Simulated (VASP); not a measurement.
# CmSi (Pm-3m) in VASP: notebook

Runs on CmSi. Level: PBE. Tasks: single point.

Everything below comes from runs of VASP 6.6.1. Logs are shortened: lines on timing, memory, paths and dates and some standing lists are left out, and cuts for length are marked.

### 1 The cell of the first run

The structure is cubic, space group Pm-3m (No. 221). Conventional cell: a = 3.674 Å, b = 3.674 Å, c = 3.674 Å, α = 90.00°, β = 90.00°, γ = 90.00°. Cm (site symmetry m-3m) has 8 Si at 3.18 Å and 6 Cm at 3.67 Å within 4.2 Å. Within 4.2 Å of Si (site symmetry m-3m) lie 8 Cm at 3.18 Å and 6 Si at 3.67 Å.

### 2 Single point, PBE, collinear spin

Input file INCAR:

```
  ALGO = Normal
  EDIFF = 1E-6
  ENCUT = 520
  GGA = PE
  ISIF = 2
  ISMEAR = 0
  ISPIN = 2
  LASPH = T
  LCHARG = T
  LELF = T
  LMAXMIX = 6
  LORBIT = 11
  LREAL = F
  LVHAR = T
  LWAVE = F
  MAGMOM = 7 0
  NBANDS = 22
  NELM = 150
  PREC = Accurate
  SIGMA = 0.05
```

Input file KPOINTS:

```
k-points
0
Gamma
  10 10 10
```

Input file POSCAR:

```
CmSi
1.0
    3.6738847712      0.0000000000      0.0000000000
    0.0000000000      3.6738847712      0.0000000000
    0.0000000000      0.0000000000      3.6738847712
Cm Si
1 1
Direct
    0.0000000000      0.0000000000      0.0000000000
    0.5000000000      0.5000000000      0.5000000000
```

Potentials or basis: VASP PAW PBE potentials, release 64 (Cm, Si).

Started as:

```
$ cat potpaw_PBE.64/Cm/POTCAR potpaw_PBE.64/Si/POTCAR > POTCAR
$ mpirun -np 1 vasp_std > vasp.out
```

OUTCAR:

```text
EDIFF = 1E-6
   ENCUT = 520
   GGA = PE
   ISIF = 2
   ISMEAR = 0
   ISPIN = 2
   LASPH = T
   LORBIT = 11
   LREAL = F
   NELM = 150
   PREC = Accurate

 ion  position               nearest neighbor table
   1  0.000  0.000  0.000-   2 3.18   2 3.18   2 3.18   2 3.18   2 3.18   2 3.18   2 3.18   2 3.18

   2  0.500  0.500  0.500-   1 3.18   1 3.18   1 3.18   1 3.18   1 3.18   1 3.18   1 3.18   1 3.18

  LATTYP: Found a simple cubic cell.
 ALAT       =     3.6738847712

  Lattice vectors:

 A1 = (   3.6738847712,   0.0000000000,   0.0000000000)
 A2 = (   0.0000000000,   3.6738847712,   0.0000000000)
 A3 = (   0.0000000000,   0.0000000000,   3.6738847712)

Analysis of symmetry for initial positions (statically):
=====================================================================
 Subroutine PRICEL returns:
 Original cell was already a primitive cell.

 Routine SETGRP: Setting up the symmetry group for a
 simple cubic supercell.

 Subroutine GETGRP returns: Found 48 space group operations
 (whereof 48 operations were pure point group operations)
 out of a pool of 48 trial point group operations.

The static configuration has the point symmetry O_h .

Analysis of symmetry for dynamics (positions and initial velocities):
=====================================================================
 Subroutine PRICEL returns:
 Original cell was already a primitive cell.

 Routine SETGRP: Setting up the symmetry group for a
 simple cubic supercell.

 Subroutine GETGRP returns: Found 48 space group operations
 (whereof 48 operations were pure point group operations)
 out of a pool of 48 trial point group operations.

The dynamic configuration has the point symmetry O_h .

Analysis of structural, dynamic, and magnetic symmetry:
=====================================================================
 Subroutine PRICEL returns:
 Original cell was already a primitive cell.

 Routine SETGRP: Setting up the symmetry group for a
 simple cubic supercell.

 Subroutine GETGRP returns: Found 48 space group operations
 (whereof 48 operations were pure point group operations)
 out of a pool of 48 trial point group operations.

The overall configuration has the point symmetry O_h .

 Subroutine INISYM returns: Found 48 space group operations
 (whereof 48 operations are pure point group operations),
 and found     1 'primitive' translations

----------------------------------------------------------------------------------------
[... 116 lines left out ...]
  Thomas-Fermi vector in A             =   2.382680
   LORBIT       =     11    0 simple, 1 ext, 2 COOP (PROOUT), +10 PAW based schemes
   GGA     = PE    functional components
   LHFCALC =     F    Hartree Fock is set to
   AEXX    =    0.0000 exact exchange contribution
   IVDW    =     0    specifies the selected vdW correction
   LEPSILON=     F    determine dielectric tensor
   LRPA    =     F    only Hartree local field effects (RPA)
 spin polarized calculation
 Gauss-broadening in eV      SIGMA  =   0.05
  energy-cutoff  :      520.00
  volume of cell :       49.59
 maximum number of plane-waves:      1357
 NGX is ok and might be reduce to    28
   NGX = 13   NGY = 13   NGZ = 13

 number of electron      22.0000001 magnetization       6.8792303

 Free energy of the ion-electron system (eV)
  ---------------------------------------------------
  ext. energy  EPLUGINS =         0.00000000
  ---------------------------------------------------
  free energy    TOTEN  =       -23.73448799 eV

  energy without entropy =      -23.73247794  energy(sigma->0) =      -23.73348297

 E-fermi :   8.4936     XC(G=0): -10.5992

 val. band max:        8.4925564558   @ k =   0.5000   0.2000   0.2000
 cond. band min:       8.4973680661   @ k =   0.4000   0.1000   0.0000
 fundamental gap:      0.0048116103
 Fermi energy:         8.4936324414

 spin component 1

 k-point     1 :       0.0000    0.0000    0.0000
  band No.  band energies     occupation
      1     -43.5555      1.00000
      2     -13.2056      1.00000
      3     -13.2056      1.00000
      4     -13.2056      1.00000
      5      -0.8384      1.00000
      6       5.6365      1.00000
[... 589 lines left out ...]
     21      15.8012      0.00000
     22      15.9273      0.00000

 [... further k-points ...]

 spin component 2

 k-point     1 :       0.0000    0.0000    0.0000
  band No.  band energies     occupation
      1     -39.8916      1.00000
      2     -10.5071      1.00000
      3     -10.5071      1.00000
      4     -10.5071      1.00000
      5      -0.7264      1.00000
      6       8.3577      0.99994
[... 589 lines left out ...]
     21      16.3713      0.00000
     22      16.6151      0.00000

 [... further k-points ...]

------------------------ aborting loop because EDIFF is reached ----------------------------------------

  FORCE on cell =-STRESS in cart. coord.  units (eV):
  Direction    XX          YY          ZZ          XY          YZ          ZX
  --------------------------------------------------------------------------------------
  -------------------------------------------------------------------------------------
  Total       -1.9541074     -1.9541074     -1.9541074     -0.0000000     -0.0000000      0.0000000
  in kB      -63.1367801    -63.1367801    -63.1367801     -0.0000000     -0.0000000      0.0000000
  external PRESSURE =     -63.1367801 kB  Pullay stress =       0.0000000 kB

 VOLUME and BASIS-vectors are now :
 -----------------------------------------------------------------------------
  energy-cutoff  :      520.00
  volume of cell :       49.59
      direct lattice vectors                 reciprocal lattice vectors
     3.673884771  0.000000000  0.000000000     0.272191444  0.000000000  0.000000000
     0.000000000  3.673884771  0.000000000     0.000000000  0.272191444  0.000000000
     0.000000000  0.000000000  3.673884771     0.000000000  0.000000000  0.272191444

 POSITION                                       TOTAL-FORCE (eV/Angst)
 -----------------------------------------------------------------------------------
      0.00000      0.00000      0.00000         0.000000      0.000000      0.000000
      1.83694      1.83694      1.83694         0.000000      0.000000      0.000000
 -----------------------------------------------------------------------------------
    total drift:                               -0.000000     -0.000000     -0.000000

  FREE ENERGIE OF THE ION-ELECTRON SYSTEM (eV)
  ---------------------------------------------------
  free  energy   TOTEN  =       -23.7344879899 eV

  energy  without entropy=      -23.7324779434  energy(sigma->0) =      -23.73348297

 total charge

# of ion       s       p       d       f       tot
--------------------------------------------------
    1        2.182   6.236   0.690   7.036  16.145
    2        0.813   0.776   0.000   0.000   1.589
--------------------------------------------------
tot          2.995   7.013   0.690   7.036  17.734

 magnetization (x)

# of ion       s       p       d       f       tot
--------------------------------------------------
    1        0.036  -0.096   0.185   6.564   6.688
    2       -0.013  -0.068   0.000   0.000  -0.081
--------------------------------------------------
tot          0.023  -0.165   0.185   6.564   6.607
```

It took 5.7 min on 1 thread of AMD EPYC 7R43 (Zen 3), shared host; peak memory 0.22 GiB.

What came out:

```yaml
Free_energy: -23.7345 eV
Pressure: -6.3 GPa
Net_moment: 6.88 μB per cell
Site_moments: Cm +6.69; Si -0.08 μB
Valence_electrons_inside_the_program's_atomic_spheres: Cm 16.14; Si 1.59
```

Caveat: the magnetic or orbital state may not be the lowest; the cell stands under tension; spin-orbit coupling is left out, which moves the levels of the heavy elements.

### 3 Single point, PBE, collinear spin (23.83 Å³/atom)

This run uses another cell than the first one, of 23.83 Å³/atom.

Input file INCAR:

```
SYSTEM = CmSi
  PREC = Accurate
  ENCUT = 520
  EDIFF = 1E-6
  ISMEAR = 0
  SIGMA = 0.05
  LREAL = .FALSE.
  LASPH = .TRUE.
  NELM = 150
  ALGO = Fast
  ISIF = 2
  LWAVE = .FALSE.
  LCHARG = .FALSE.
  ISPIN = 2
  MAGMOM = 7.36 0
  LORBIT = 11
  LMAXMIX = 6
  GGA = PE
  NBANDS = 22
```

Input file KPOINTS:

```
regular mesh
0
G
  10 10 10
  0 0 0
```

Input file POSCAR:

```
CmSi
1.0
    3.6254796079      0.0000000000      0.0000000000
    0.0000000000      3.6254796079      0.0000000000
    0.0000000000      0.0000000000      3.6254796079
Cm Si
1 1
Direct
    0.0000000000      0.0000000000      0.0000000000
    0.5000000000      0.5000000000      0.5000000000
```

Potentials or basis: VASP PAW PBE potentials, release 64 (Cm, Si).

Started as:

```
$ cat potpaw_PBE.64/Cm/POTCAR potpaw_PBE.64/Si/POTCAR > POTCAR
$ mpirun -np 1 vasp_std > vasp.out
```

It took 5.8 min on 1 thread of AMD EPYC 7R43 (Zen 3), shared host; peak memory 0.21 GiB.

It converged, with:

- Free energy: -23.7988 eV
- Pressure: -4.4 GPa
- Net moment: 6.87 μB per cell
- Site moments: Cm +6.68; Si -0.08 μB
- Valence electrons inside the program's atomic spheres: Cm 16.19; Si 1.60

Levels at points of the mesh, in eV from the Fermi level:
Spin up:
| k point | band 12 | band 13 | band 14 | band 15 | band 16 | band 17 |
| --- | --- | --- | --- | --- | --- | --- |
| (0.00, 0.00, 0.00) | -2.55 | -1.29 | -1.29 | 2.01 | 2.01 | 2.01 |
| (0.50, 0.00, 0.00) | -2.51 | -2.51 | -0.30 | -0.30 | -0.20 | 5.04 |
| (0.50, 0.50, 0.00) | -2.49 | -1.52 | -1.32 | -1.32 | 1.91 | 1.91 |
| (0.50, 0.50, 0.50) | -2.57 | -2.57 | -2.57 | -1.98 | 4.64 | 4.64 |
Spin down:
```csv
k point,band 5,band 6,band 7,band 8,band 9,band 10,band 11,band 12
"(0.00, 0.00, 0.00)",-9.39,-0.24,-0.24,0.25,0.25,0.25,1.00,1.00
"(0.50, 0.00, 0.00)",-6.89,-4.77,0.08,0.08,0.46,0.87,0.99,0.99
"(0.50, 0.50, 0.00)",-7.24,-1.75,-1.75,-0.46,0.24,0.96,0.96,1.38
"(0.50, 0.50, 0.50)",-5.57,-3.44,-3.44,-3.44,1.02,1.02,1.02,1.32
```

Caveat: the magnetic or orbital state may not be the lowest; the cell stands under tension; spin-orbit coupling is left out, which moves the levels of the heavy elements.
